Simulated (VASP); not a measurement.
# Te4O (Pm-3m) in VASP: further runs, part 2 of 2

VASP 6.6.1. The steps go on from the part before.

## 3. Single point, PBE

This run uses another cell than the first one, of 24.24 Å³/atom.

File INCAR:

```
SYSTEM = Te4O
ALGO     = Normal         ! electronic algorithm
EDIFF    = 1E-6           ! SCF threshold, eV
ENCUT    = 520            ! plane-wave cutoff, eV
GGA      = PE             ! functional
ISIF     = 2              ! what is computed and relaxed
ISMEAR   = 0              ! smearing method
LASPH    = .TRUE.         ! aspherical terms in the spheres
LCHARG   = .FALSE.        ! write CHGCAR
LREAL    = .FALSE.        ! projectors in reciprocal space
LWAVE    = .FALSE.        ! write WAVECAR
NBANDS   = 23             ! bands
NELM     = 100            ! most SCF steps
PREC     = Accurate       ! precision mode
SIGMA    = 0.1            ! smearing width, eV
```

File KPOINTS:

```
k-points
0
G
  8 8 8
  0 0 0
```

File POSCAR:

```
Te4O
1.0
    4.9489311183      0.0000000000      0.0000000000
    0.0000000000      4.9489311183      0.0000000000
    0.0000000000      0.0000000000      4.9489311183
Te O
4 1
Direct
    0.0000000000      0.5000000000      0.5000000000
    0.5000000000      0.5000000000      0.0000000000
    0.5000000000      0.0000000000      0.5000000000
    0.0000000000      0.0000000000      0.0000000000
    0.5000000000      0.5000000000      0.5000000000
```

Potentials or basis: VASP PAW PBE potentials, release 64 (Te, O).

The run is started by

```
$ cat potpaw_PBE.64/Te/POTCAR potpaw_PBE.64/O/POTCAR > POTCAR
$ mpirun -np 1 vasp_std > vasp.out
```

OUTCAR:

```text
SYSTEM = Te4O
   EDIFF = 1E-6
   ENCUT = 520
   GGA = PE
   ISIF = 2
   ISMEAR = 0
   LASPH = .TRUE.
   LREAL = .FALSE.
   NELM = 100
   PREC = Accurate

 ion  position               nearest neighbor table
   1  0.000  0.500  0.500-   5 2.47   5 2.47   4 3.50   2 3.50   2 3.50   4 3.50   3 3.50   4 3.50
                             4 3.50   2 3.50   3 3.50   3 3.50   2 3.50   3 3.50
   2  0.500  0.500  0.000-   5 2.47   5 2.47   4 3.50   1 3.50   1 3.50   3 3.50   3 3.50   3 3.50
                             4 3.50   3 3.50   1 3.50   4 3.50   1 3.50   4 3.50
   3  0.500  0.000  0.500-   5 2.47   5 2.47   4 3.50   1 3.50   2 3.50   4 3.50   1 3.50   2 3.50
                             2 3.50   2 3.50   1 3.50   4 3.50   4 3.50   1 3.50
   4  0.000  0.000  0.000-   1 3.50   2 3.50   3 3.50   1 3.50   3 3.50   1 3.50   2 3.50   1 3.50
                             2 3.50   3 3.50   3 3.50   2 3.50
   5  0.500  0.500  0.500-   1 2.47   2 2.47   3 2.47   2 2.47   3 2.47   1 2.47

  LATTYP: Found a simple cubic cell.
 ALAT       =     4.9489311183

  Lattice vectors:

 A1 = (   4.9489311183,   0.0000000000,   0.0000000000)
 A2 = (   0.0000000000,   4.9489311183,   0.0000000000)
 A3 = (   0.0000000000,   0.0000000000,   4.9489311183)

Analysis of symmetry for initial positions (statically):
=====================================================================
 Subroutine PRICEL returns:
 Original cell was already a primitive cell.

 Routine SETGRP: Setting up the symmetry group for a
 simple cubic supercell.

 Subroutine GETGRP returns: Found 48 space group operations
 (whereof 48 operations were pure point group operations)
 out of a pool of 48 trial point group operations.

The static configuration has the point symmetry O_h .

Analysis of symmetry for dynamics (positions and initial velocities):
=====================================================================
 Subroutine PRICEL returns:
 Original cell was already a primitive cell.

 Routine SETGRP: Setting up the symmetry group for a
[... 134 lines left out ...]
  Fermi-wavevector in a.u.,A,eV,Ry     =   1.027868  1.942388 14.374716  1.056512
  Thomas-Fermi vector in A             =   2.161835
   LORBIT       =      0    0 simple, 1 ext, 2 COOP (PROOUT), +10 PAW based schemes
   GGA     = PE    functional components
   LHFCALC =     F    Hartree Fock is set to
   AEXX    =    0.0000 exact exchange contribution
   IVDW    =     0    specifies the selected vdW correction
   LEPSILON=     F    determine dielectric tensor
   LRPA    =     F    only Hartree local field effects (RPA)
 non-spin polarized calculation
 Gauss-broadening in eV      SIGMA  =   0.10
  energy-cutoff  :      520.00
  volume of cell :      121.21
 maximum number of plane-waves:      3294
 NGX is ok and might be reduce to    40

 number of electron      29.9999989 magnetization

 Free energy of the ion-electron system (eV)
  ---------------------------------------------------
  ext. energy  EPLUGINS =         0.00000000
  ---------------------------------------------------
  free energy    TOTEN  =       -16.19735311 eV

  energy without entropy =      -16.17902292  energy(sigma->0) =      -16.18818801

 E-fermi :   7.7570     XC(G=0): -10.1824

 val. band max:        7.7360009628   @ k =   0.3750   0.2500   0.1250
 cond. band min:       7.7773983041   @ k =   0.3750   0.3750   0.3750
 fundamental gap:      0.0413973412
 Fermi energy:         7.7569959134

 k-point     1 :       0.0000    0.0000    0.0000
  band No.  band energies     occupation
      1     -11.6435      2.00000
      2      -5.1412      2.00000
      3      -2.4987      2.00000
      4      -2.4987      2.00000
      5      -1.9331      2.00000
      6       0.6747      2.00000
[... 613 lines left out ...]
     22      14.7314      0.00000
     23      15.6984      0.00000

 [... further k-points ...]

------------------------ aborting loop because EDIFF is reached ----------------------------------------

  FORCE on cell =-STRESS in cart. coord.  units (eV):
  Direction    XX          YY          ZZ          XY          YZ          ZX
  --------------------------------------------------------------------------------------
  -------------------------------------------------------------------------------------
  Total       -0.1721460     -0.1721460     -0.1721460      0.0000000     -0.0000000     -0.0000000
  in kB       -2.2754818     -2.2754818     -2.2754818      0.0000000     -0.0000000     -0.0000000
  external PRESSURE =      -2.2754818 kB  Pullay stress =       0.0000000 kB

 VOLUME and BASIS-vectors are now :
 -----------------------------------------------------------------------------
  energy-cutoff  :      520.00
  volume of cell :      121.21
      direct lattice vectors                 reciprocal lattice vectors
     4.948931118  0.000000000  0.000000000     0.202063835  0.000000000  0.000000000
     0.000000000  4.948931118  0.000000000     0.000000000  0.202063835  0.000000000
     0.000000000  0.000000000  4.948931118     0.000000000  0.000000000  0.202063835

 POSITION                                       TOTAL-FORCE (eV/Angst)
 -----------------------------------------------------------------------------------
      0.00000      2.47447      2.47447         0.000000      0.000000      0.000000
      2.47447      2.47447      0.00000         0.000000      0.000000      0.000000
      2.47447      0.00000      2.47447         0.000000      0.000000      0.000000
      0.00000      0.00000      0.00000         0.000000      0.000000      0.000000
      2.47447      2.47447      2.47447         0.000000      0.000000      0.000000
 -----------------------------------------------------------------------------------
    total drift:                                0.000000      0.000000     -0.000000

  FREE ENERGIE OF THE ION-ELECTRON SYSTEM (eV)
  ---------------------------------------------------
  free  energy   TOTEN  =       -16.1973531073 eV

  energy  without entropy=      -16.1790229178  energy(sigma->0) =      -16.18818801
```

OSZICAR:

```text
N       E                     dE             d eps       ncg     rms          rms(c)
DAV:   1     0.144547593710E+03    0.14455E+03   -0.11899E+04  1610   0.109E+03
DAV:   2    -0.625086110971E+01   -0.15080E+03   -0.14274E+03  2215   0.187E+02
DAV:   3    -0.174564756515E+02   -0.11206E+02   -0.10963E+02  1911   0.547E+01
DAV:   4    -0.175977375230E+02   -0.14126E+00   -0.14118E+00  1885   0.732E+00
DAV:   5    -0.176004536972E+02   -0.27162E-02   -0.27161E-02  1960   0.102E+00    0.161E+01
DAV:   6    -0.168710876674E+02    0.72937E+00   -0.82672E+00  1724   0.211E+01    0.998E+00
DAV:   7    -0.162173572235E+02    0.65373E+00   -0.27300E+00  1823   0.104E+01    0.984E+00
DAV:   8    -0.162143064559E+02    0.30508E-02   -0.43408E-01  1736   0.340E+00    0.211E+00
DAV:   9    -0.161967624836E+02    0.17544E-01   -0.64674E-02  1773   0.176E+00    0.592E-01
DAV:  10    -0.161974347290E+02   -0.67225E-03   -0.83225E-03  1876   0.548E-01    0.608E-01
DAV:  11    -0.161977583320E+02   -0.32360E-03   -0.23721E-03  1743   0.298E-01    0.286E-01
DAV:  12    -0.161973463001E+02    0.41203E-03   -0.94562E-04  1820   0.219E-01    0.617E-02
DAV:  13    -0.161973623426E+02   -0.16043E-04   -0.17992E-04  1918   0.640E-02    0.106E-01
DAV:  14    -0.161973557140E+02    0.66286E-05   -0.70023E-06  1960   0.183E-02    0.606E-02
DAV:  15    -0.161973534978E+02    0.22162E-05   -0.41514E-06  1792   0.124E-02    0.140E-02
DAV:  16    -0.161973531073E+02    0.39047E-06   -0.31429E-07  1064   0.328E-03
   1 F= -.16197353E+02 E0= -.16188188E+02  d E =-.183302E-01
```

Run time: 68 s. Hardware: 1 thread of Intel Xeon Platinum 8488C (Sapphire Rapids), shared host; peak memory 0.27 GiB.

Results:

```yaml
Free_energy: -16.1974 eV
Pressure: -0.2 GPa
Band_gap_on_the_k_mesh: zero (bands 15 and 16 overlap by 1.91 eV)
```

Levels at points of the mesh, in eV from the Fermi level:
```tsv
k point	band 13	band 14	band 15	band 16	band 17	band 18
(0.00, 0.00, 0.00)	-1.02	-1.02	1.17	1.17	1.17	3.41
(0.50, 0.00, 0.00)	-1.60	-1.60	-1.21	-0.72	0.27	0.27
(0.50, 0.50, 0.00)	-2.33	-2.24	-1.87	0.58	1.14	1.38
(0.50, 0.50, 0.50)	0.68	0.68	1.19	1.19	1.19	1.25
```

Caveat: spin-orbit coupling is left out, which moves the levels of the heavy elements.

## 4. Relaxation of cell and atoms, PBE

This run uses another cell than the first one, of 24.17 Å³/atom.

File INCAR:

```
PREC     = Accurate       # precision mode
ENCUT    = 600            # plane-wave cutoff, eV
EDIFF    = 1E-6           # SCF threshold, eV
ISMEAR   = 0              # smearing method
SIGMA    = 0.1            # smearing width, eV
LREAL    = F              # projectors in reciprocal space
LASPH    = T              # aspherical terms in the spheres
NELM     = 60             # most SCF steps
ALGO     = Normal         # electronic algorithm
ISIF     = 3              # what is computed and relaxed
LWAVE    = F              # write WAVECAR
LCHARG   = F              # write CHGCAR
GGA      = PE             # functional
IBRION   = 2              # ionic algorithm
NSW      = 100            # ionic steps
EDIFFG   = -0.01          # ionic threshold
```

File KPOINTS:

```
regular mesh
0
Gamma
  8 8 8
```

Changes to POSCAR since step 3:

```diff
@@ -2,5 +2,5 @@
 1.0
-    4.9489311183      0.0000000000      0.0000000000
-    0.0000000000      4.9489311183      0.0000000000
-    0.0000000000      0.0000000000      4.9489311183
+    4.9438848799      0.0000000000      0.0000000000
+    0.0000000000      4.9438848799      0.0000000000
+    0.0000000000      0.0000000000      4.9438848799
 Te O
```

The run is started by

```
$ cat potpaw_PBE.64/Te/POTCAR potpaw_PBE.64/O/POTCAR > POTCAR
$ mpirun -np 1 vasp_std > vasp.out
```

It took 1.8 min on 1 thread of Intel Xeon Platinum 8488C (Sapphire Rapids), shared host; peak memory 0.3 GiB.

It converged, with:

- Free energy: -16.1990 eV
- Relaxed volume: 24.15 Å³/atom
- Relaxed cell: a = 4.943 Å, b = 4.943 Å, c = 4.943 Å, α = 90.00°, β = 90.00°, γ = 90.00°
- Space group after relaxing (to 0.1 Å): Pm-3m (No. 221)
- Energy gained by relaxing: 0.0 meV/atom
- Ionic steps: 3
- Pressure after relaxing: 0.0 GPa
- Band gap on the k mesh: zero (bands 15 and 16 overlap by 1.92 eV)

Final structure:
```cif
data_structure
_symmetry_space_group_name_H-M 'P 1'
_symmetry_Int_Tables_number 1
_cell_length_a 4.9427
_cell_length_b 4.9427
_cell_length_c 4.9427
_cell_angle_alpha 90.000
_cell_angle_beta 90.000
_cell_angle_gamma 90.000
_cell_volume 120.75
loop_
_atom_site_label
_atom_site_type_symbol
_atom_site_fract_x
_atom_site_fract_y
_atom_site_fract_z
_atom_site_occupancy
Te1 Te 0.00000 0.50000 0.50000 1
Te2 Te 0.50000 0.50000 0.00000 1
Te3 Te 0.50000 0.00000 0.50000 1
Te4 Te 0.00000 0.00000 0.00000 1
O1 O 0.50000 0.50000 0.50000 1
```

Levels at points of the mesh, in eV from the Fermi level:
```csv
k point,band 13,band 14,band 15,band 16,band 17,band 18
"(0.00, 0.00, 0.00)",-1.03,-1.03,1.18,1.18,1.18,3.43
"(0.50, 0.00, 0.00)",-1.61,-1.61,-1.21,-0.73,0.27,0.27
"(0.50, 0.50, 0.00)",-2.34,-2.25,-1.88,0.58,1.14,1.39
"(0.50, 0.50, 0.50)",0.68,0.68,1.20,1.20,1.20,1.26
```

Caveat: spin-orbit coupling is left out, which moves the levels of the heavy elements.

## 5. Summary

```tsv
task	cell	k mesh	cutoff (eV)	gap on the mesh (eV)	pressure (GPa)	relaxed volume (Å³/atom)
relaxation of cell and atoms	relaxed from a = 5.083 Å, 5 atoms	4 × 4 × 4	600	none	0.0	24.04
single point	a = 4.949 Å, 5 atoms	8 × 8 × 8	520	none	-0.2	-
relaxation of cell and atoms	relaxed from a = 4.944 Å, 5 atoms	8 × 8 × 8	600	none	0.0	24.15
```

Alike in all rows: level PBE; potentials or basis VASP PAW PBE potentials, release 64 (Te, O); no spin polarisation; smearing gaussian 0.1 eV.

Caveats: spin-orbit coupling is left out, which moves the levels of the heavy elements.

Total energies depend on the potentials used, so only differences within one code and one set of settings carry meaning.

The gap in the log of VASP goes by the Fermi energy; the results here count the filled bands.